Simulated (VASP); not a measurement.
# CdAgF3 (P1) in VASP: single point with PBE

Aim: the single point of CdAgF3 with PBE.

Program: VASP 6.6.1. These are calculated values, not measurements. Logs are shortened: lines on timing, memory, paths and dates and some standing lists are left out, and cuts for length are marked.

## 1. The cell of the first run

The typed cell holds 5 atoms: a = 4.418 Å, b = 4.472 Å, c = 4.483 Å, α = 94.24°, β = 92.97°, γ = 91.73°.

## 2. Single point, PBE

File INCAR:

```
PREC = Accurate ; ENCUT = 600
EDIFF = 1E-6 ; ISMEAR = 0
SIGMA = 0.02 ; LREAL = F
LASPH = T ; NELM = 120
ALGO = Normal ; ISIF = 2
LWAVE = F ; LCHARG = F
GGA = PE ; NBANDS = 30
GGA_COMPAT = F
```

File KPOINTS:

```
regular mesh
0
Gamma
  6 6 6
```

File POSCAR:

```
CdAgF3
1.0
    4.4183495260      0.0001549048      0.0017774259
   -0.1349890467      4.4704444362     -0.0002152221
   -0.2343890689     -0.3384016842      4.4643073188
Cd Ag F
1 1 3
Direct
    0.9966456737      0.9946855277      0.9960614448
    0.6741212304      0.4511632541      0.4436628016
    0.4893011106      0.0729744047      0.0770048431
    0.9397407091      0.4932323811      0.9344842036
    0.9546184163      0.9335172921      0.4943595667
```

Potentials or basis: VASP PAW PBE potentials, release 64 (Cd, Ag, F).

On the command line:

```sh
$ cat potpaw_PBE.64/Cd/POTCAR potpaw_PBE.64/Ag/POTCAR potpaw_PBE.64/F/POTCAR > POTCAR
$ mpirun -np 1 vasp_std > vasp.out
```

OUTCAR:

```text
PREC = Accurate
   ENCUT = 600
   EDIFF = 1E-6
   ISMEAR = 0
   LREAL = F
   LASPH = T
   NELM = 120
   ISIF = 2
   GGA = PE

 ion  position               nearest neighbor table
   1  0.997  0.995  0.996-   3 2.20   5 2.24   4 2.24   4 2.29   5 2.29   3 2.32   2 3.18   2 3.55
                             2 3.57   2 3.59
   2  0.674  0.451  0.444-   3 2.37   4 2.43   5 2.45   4 2.64   5 2.68   1 3.18   1 3.55   1 3.57
                             1 3.59
   3  0.489  0.073  0.077-   1 2.20   1 2.32   2 2.37
   4  0.940  0.493  0.934-   1 2.24   1 2.29   2 2.43   2 2.64
   5  0.955  0.934  0.494-   1 2.24   1 2.29   2 2.45   2 2.68

  LATTYP: Found a triclinic cell.
 ALAT       =     4.4724820342
 B/A-ratio  =     1.4267109663
 C/A-ratio  =     1.6340892215
 COS(alpha) =     0.0005764663
 COS(beta)  =     0.5483928862
 COS(gamma) =     0.7217875580

  Lattice vectors:

 A1 = (  -0.1349890467,   4.4704444362,  -0.0002152221)
 A2 = (  -4.5533385727,   4.4702895314,  -0.0019926480)
 A3 = (   4.0489714104,   4.1321976568,   4.4658695226)

Analysis of symmetry for initial positions (statically):
=====================================================================
 Subroutine PRICEL returns:
 Original cell was already a primitive cell.

 Routine SETGRP: Setting up the symmetry group for a
 triclinic supercell.

 Subroutine GETGRP returns: Found  1 space group operations
 (whereof  1 operations were pure point group operations)
 out of a pool of  2 trial point group operations.

The static configuration has the point symmetry C_1 .

Analysis of symmetry for dynamics (positions and initial velocities):
=====================================================================
 Subroutine PRICEL returns:
 Original cell was already a primitive cell.

 Routine SETGRP: Setting up the symmetry group for a
 triclinic supercell.

 Subroutine GETGRP returns: Found  1 space group operations
 (whereof  1 operations were pure point group operations)
 out of a pool of  2 trial point group operations.

The dynamic configuration has the point symmetry C_1 .

 Subroutine INISYM returns: Found  1 space group operations
 (whereof  1 operations are pure point group operations),
 and found     1 'primitive' translations

----------------------------------------------------------------------------------------

                                     Primitive cell

  volume of cell :      88.1807

  direct lattice vectors                    reciprocal lattice vectors
     4.418349526  0.000154905  0.001777426     0.226323629  0.006834640  0.012400723
    -0.134989047  4.470444436 -0.000215222    -0.000014663  0.223691779  0.016955427
    -0.234389069 -0.338401684  4.464307319    -0.000090110  0.000008063  0.223994796

  length of vectors
     4.418349886  4.472482034  4.483245897     0.226766125  0.224333455  0.223994814

  position of ions in fractional coordinates (direct lattice)
     0.996645674  0.994685528  0.996061445
     0.674121230  0.451163254  0.443662802
     0.489301111  0.072974405  0.077004843
     0.939740709  0.493232381  0.934484204
     0.954618416  0.933517292  0.494359567

  ion indices of the primitive-cell ions
   primitive index   ion index
                 1           1
                 2           2
                 3           3
                 4           4
                 5           5

----------------------------------------------------------------------------------------

 KPOINTS: regular mesh

Automatic generation of k-mesh.
 Grid dimensions read from file:
 generate k-points for:    6    6    6

 Generating k-lattice:

  Cartesian coordinates                     Fractional coordinates (reciprocal lattice)
     0.037720605  0.001139107  0.002066787     0.166666667  0.000000000  0.000000000
    -0.000002444  0.037281963  0.002825905     0.000000000  0.166666667  0.000000000
    -0.000015018  0.000001344  0.037332466     0.000000000 -0.000000000  0.166666667

  Length of vectors
     0.037794354  0.037388909  0.037332469

  Shift w.r.t. Gamma in fractional coordinates (k-lattice)
     0.000000000  0.000000000  0.000000000

 Subroutine IBZKPT returns following result:
 ===========================================

 Found    112 irreducible k-points:

 Following reciprocal coordinates:
            Coordinates               Weight
  0.000000  0.000000  0.000000      1.000000
  0.166667  0.000000  0.000000      2.000000
  0.333333  0.000000  0.000000      2.000000
  0.500000  0.000000  0.000000      1.000000
 -0.000000  0.166667 -0.000000      2.000000
  0.166667  0.166667  0.000000      2.000000
[... 16 lines left out ...]
  0.333333  0.000000  0.166667      2.000000
  0.500000 -0.000000  0.166667      2.000000
 [... further k-points ...]
   k-points           NKPTS =    112   k-points in BZ     NKDIM =    112   number of bands    NBANDS=     30
   number of dos      NEDOS =    301   number of ions     NIONS =      5
   total plane-waves  NPLWV =  46656
   dimension x,y,z NGX =    36 NGY =   36 NGZ =   36
   dimension x,y,z NGXF=    72 NGYF=   72 NGZF=   72
   ions per type =               1   1   3
   NGX,Y,Z   is equivalent  to a cutoff of  13.55, 13.38, 13.35 a.u.
   NGXF,Y,Z  is equivalent  to a cutoff of  27.09, 26.76, 26.70 a.u.
 SYSTEM =  unknown system
   PREC   = accura    normal or accurate (medium, high low for compatibility)
   ISTART =      0    job   : 0-new  1-cont  2-samecut
   ICHARG =      2    charge: 1-file 2-atom 10-const
   ISPIN  =      1    spin polarized calculation?
   LNONCOLLINEAR =      F non collinear calculations
   LSORBIT =      F    spin-orbit coupling
   LASPH  =      T    aspherical Exc in radial PAW
   ENCUT  =  600.0 eV  44.10 Ry    6.64 a.u.   8.82  8.93  8.95*2*pi/ulx,y,z
   NELM   =    120;   NELMIN=  2; NELMDL= -5     # of ELM steps
   EDIFF  = 0.1E-05   stopping-criterion for ELM
   LREAL  =      F    real-space projection
   EDIFFG = 0.1E-04   stopping-criterion for IOM
   NSW    =      0    number of steps for IOM
   IBRION =     -1    ionic relax: 0-MD 1-quasi-New 2-CG
   NFREE  =      0    steps in history (QN), initial steepest desc. (CG)
   ISIF   =      2    stress and relaxation
   ISYM   =      2    0-nonsym 1-usesym 2-fastsym
   POTIM  = 0.5000    time-step for ionic-motion
   TEBEG  =    0.0;   TEEND  =   0.0 temperature during run
   PSTRESS=    0.0 pullay stress
   NELECT =      44.0000    total number of electrons
   NUPDOWN=      -1.0000    fix difference up-down
   EMIN   =  10.00;   EMAX   =-10.00  energy-range for DOS
   EFERMI =   0.00;   METHOD = LEGACY
   ISMEAR =     0;   SIGMA  =   0.02  broadening in eV -4-tet -1-fermi 0-gaus
   EFERMI_NEDOS =   21; number of points for ismear=-14 and -15
   IALGO  =     38    algorithm
   IMIX   =      4    mixing-type and parameters
     AMIX     =   0.40;   BMIX     =  1.00
     AMIX_MAG =   1.60;   BMIX_MAG =  1.00
  volume/ion in A,a.u.               =      17.64       119.01
  Fermi-wavevector in a.u.,A,eV,Ry     =   1.298478  2.453768 22.940039  1.686045
  Thomas-Fermi vector in A             =   2.429804
   LORBIT       =      0    0 simple, 1 ext, 2 COOP (PROOUT), +10 PAW based schemes
   GGA     = PE    functional components
   LHFCALC =     F    Hartree Fock is set to
   AEXX    =    0.0000 exact exchange contribution
   IVDW    =     0    specifies the selected vdW correction
   LEPSILON=     F    determine dielectric tensor
   LRPA    =     F    only Hartree local field effects (RPA)
 non-spin polarized calculation
 Gauss-broadening in eV      SIGMA  =   0.02
  energy-cutoff  :      600.00
  volume of cell :       88.18
 maximum number of plane-waves:      2961
   NGX = 17   NGY = 17   NGZ = 17

 number of electron      44.0000005 magnetization

 Free energy of the ion-electron system (eV)
  ---------------------------------------------------
  ext. energy  EPLUGINS =         0.00000000
  ---------------------------------------------------
  free energy    TOTEN  =       -16.97034917 eV

  energy without entropy =      -16.97034917  energy(sigma->0) =      -16.97034917

 E-fermi :  -0.5499     XC(G=0):  -9.0192

 val. band max:       -0.6846155089   @ k =   0.5000  -0.1667   0.1667
 cond. band min:       0.6092377643   @ k =   0.0000   0.0000   0.0000
 fundamental gap:      1.2938532732
 Fermi energy:        -0.5499104026

 k-point     1 :       0.0000    0.0000    0.0000
  band No.  band energies     occupation
      1     -22.0317      2.00000
      2     -21.7293      2.00000
      3     -21.6529      2.00000
      4      -6.7271      2.00000
      5      -6.5626      2.00000
      6      -6.4546      2.00000
[... 22 lines left out ...]
     29      11.7963      0.00000
     30      13.1315      0.00000

 k-point     2 :       0.1667    0.0000    0.0000
  band No.  band energies     occupation
      1     -22.0175      2.00000
      2     -21.7282      2.00000
      3     -21.6550      2.00000
      4      -6.8490      2.00000
      5      -6.5821      2.00000
      6      -6.4875      2.00000
[... 22 lines left out ...]
     29      11.8495      0.00000
     30      12.7812      0.00000

 k-point     3 :       0.3333    0.0000    0.0000
  band No.  band energies     occupation
      1     -21.9883      2.00000
      2     -21.7257      2.00000
      3     -21.6603      2.00000
      4      -7.0608      2.00000
      5      -6.6062      2.00000
      6      -6.5483      2.00000
[... 22 lines left out ...]
     29      11.4057      0.00000
     30      12.0440      0.00000

 k-point     4 :       0.5000    0.0000    0.0000
  band No.  band energies     occupation
      1     -21.9733      2.00000
      2     -21.7242      2.00000
      3     -21.6635      2.00000
      4      -7.1564      2.00000
      5      -6.6308      2.00000
      6      -6.5764      2.00000
[... 616 lines left out ...]
     29      12.0386      0.00000
     30      12.6498      0.00000

 k-point    23 :       0.3333    0.0000    0.1667
  band No.  band energies     occupation
      1     -21.9659      2.00000
      2     -21.7357      2.00000
      3     -21.6578      2.00000
      4      -7.1196      2.00000
      5      -6.6820      2.00000
      6      -6.5883      2.00000
[... 22 lines left out ...]
     29      11.5276      0.00000
     30      12.3779      0.00000

 k-point    24 :       0.5000   -0.0000    0.1667
  band No.  band energies     occupation
      1     -21.9541      2.00000
      2     -21.7335      2.00000
      3     -21.6583      2.00000
      4      -7.1774      2.00000
      5      -6.7242      2.00000
      6      -6.6130      2.00000
[... 22 lines left out ...]
     29      11.1471      0.00000
     30      11.8119      0.00000

 [... further k-points ...]

------------------------ aborting loop because EDIFF is reached ----------------------------------------

  FORCE on cell =-STRESS in cart. coord.  units (eV):
  Direction    XX          YY          ZZ          XY          YZ          ZX
  --------------------------------------------------------------------------------------
  -------------------------------------------------------------------------------------
  Total        0.0778902      0.0863503      0.0910479      0.0031357     -0.0090634      0.0049387
  in kB        1.4152076      1.5689210      1.6542725      0.0569727     -0.1646745      0.0897319
  external PRESSURE =       1.5461337 kB  Pullay stress =       0.0000000 kB

 VOLUME and BASIS-vectors are now :
 -----------------------------------------------------------------------------
  energy-cutoff  :      600.00
  volume of cell :       88.18
      direct lattice vectors                 reciprocal lattice vectors
     4.418349526  0.000154905  0.001777426     0.226323629  0.006834640  0.012400723
    -0.134989047  4.470444436 -0.000215222    -0.000014663  0.223691779  0.016955427
    -0.234389069 -0.338401684  4.464307319    -0.000090110  0.000008063  0.223994796

 POSITION                                       TOTAL-FORCE (eV/Angst)
 -----------------------------------------------------------------------------------
      4.03579      4.10977      4.44828        -0.013515      0.008661      0.009302
      2.81361      1.86687      1.98175         0.005147      0.001817      0.002820
      2.13400      0.30025      0.34463         0.038434      0.022466      0.024674
      3.86649      1.88888      4.17339        -0.015522     -0.013842     -0.019566
      3.97595      4.00609      2.20847        -0.014544     -0.019101     -0.017230
 -----------------------------------------------------------------------------------
    total drift:                               -0.000161      0.000739     -0.000042

  FREE ENERGIE OF THE ION-ELECTRON SYSTEM (eV)
  ---------------------------------------------------
  free  energy   TOTEN  =       -16.9703491702 eV

  energy  without entropy=      -16.9703491702  energy(sigma->0) =      -16.97034917
```

It took 7.5 min on 1 thread of Intel Xeon 8259CL, shared host; peak memory 0.46 GiB.

Results:

```
Free energy            : -16.9703 eV
Pressure               : 0.2 GPa
Largest force          : 0.051 eV/Å
Band gap on the k mesh : 1.29 eV, indirect (least direct gap 1.38 eV)
```

Forces in eV/Å, atoms in the order of the input:
```
Cd  -0.014  0.009  0.009
Ag   0.005  0.002  0.003
F    0.038  0.022  0.025
F   -0.016 -0.014 -0.020
F   -0.015 -0.019 -0.017
```

A k mesh can miss the band edges.
